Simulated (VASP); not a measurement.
Here is a VASP 6.6.1 calculation.

The input INCAR:

```
  PREC = Accurate
  ENCUT = 520
  EDIFF = 1E-6
  ISMEAR = -1
  SIGMA = 0.05
  LREAL = F
  LASPH = T
  NELM = 60
  ALGO = Normal
  ISIF = 2
  LWAVE = F
  LCHARG = F
  LDIPOL = T
  IDIPOL = 3
  DIPOL = 0.5 0.5 0.500
  GGA = PE
  IBRION = 2
  NSW = 32
  EDIFFG = -0.01
  KPAR = 4
```

The input KPOINTS:

```
regular mesh
0
Gamma
  16 11 1
```

The input POSCAR:

```
Cu
1.0
    2.5664536728      0.0000000000      0.0000000000
    0.0000000000      3.6295135912      0.0000000000
    0.0000000000      0.0000000000     21.1329000000
Cu
5
Direct
    0.0000000000      0.0000000000      0.3825828990
    0.5000000000      0.5000000000      0.4376865909
    0.0000000000      0.0000000000      0.5000000000
    0.5000000000      0.5000000000      0.5623134094
    0.0000000000      0.0000000000      0.6174171006
```

Potentials or basis: VASP PAW PBE potentials, release 64 (Cu).

Command:

```sh
$ cat potpaw_PBE.64/Cu/POTCAR > POTCAR
$ mpirun -np 4 vasp_std > vasp.out
```

(1) What does it give for the energy gained by relaxing?

(2) Estimate the band gap on the k mesh.

Results:

(1) 0.1 meV/atom.

(2) zero (an odd number of electrons rules out a gap without spin polarisation).

The PBE relaxation behind this (5 atoms in its input) took 3.8 min of wall time on 4 MPI ranks of Intel Xeon Platinum 8488C (Sapphire Rapids). The host was shared, so the time is rough.
